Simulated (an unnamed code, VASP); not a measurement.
# GaF in VASP and in the unnamed code

```
CELL_PARAMETERS angstrom
3.16592 0.00000 0.00000
0.00000 3.16592 0.00000
0.00000 0.00000 3.16592
ATOMIC_POSITIONS crystal
Ga 0.99873 0.00575 0.00077
F 0.48284 0.48641 0.49459
```

Change from the starting cell: atoms moved at random, drawn with an rms of 0.05 Å.

Alike in both runs: task single point; functional PBE; k mesh 8 × 8 × 8; occupations fermi-dirac, width 0.05 eV; no spin polarisation.

|  | VASP | unnamed code |
| --- | --- | --- |
| version | VASP 6.6.1 | unnamed code |
| potentials or method | VASP PAW PBE potentials, release 64 (Ga_d, F) | unnamed-code PAW soft_1 |
| plane-wave cutoff (eV) | 520 | 420 |
| valence electrons in the cell | 20 | 20 |

|  | VASP | unnamed code | unnamed code less VASP |
| --- | --- | --- | --- |
| gap on the k mesh at the Fermi level (eV) | 0.34 | 0.35 | +0.004 |
| least direct gap on the mesh (eV) | 1.14 | 1.14 | +0.007 |
| pressure (GPa) | -0.1 | 0.1 | +0.19 |
| rms of the force components (eV/Å) | 0.046 | 0.047 | +0.0010 |

Atom by atom the forces differ by 0.001 eV/Å (rms over components). With one functional, cell and mesh, what is left measures potentials, basis and numerics.

Cost of the runs:

|  | VASP | unnamed code |
| --- | --- | --- |
| wall time | not given | 7.2 s |
| run on | 1 core | 1 thread |
| processor | Intel Xeon Platinum 8259CL (Skylake/Cascade Lake) | Intel Xeon at 2.3 GHz |
| launch command | `mpirun -np 1 vasp_std > vasp.out` | `dft run input.yaml --threads 1 --pin off --max-ram 3584MiB --backend cpu --events-out ev --progress --plain --runs-dir out` |

Each run was timed once on a shared host, so it is rough. A time includes anything else that the run computed. The unnamed code was a development build.
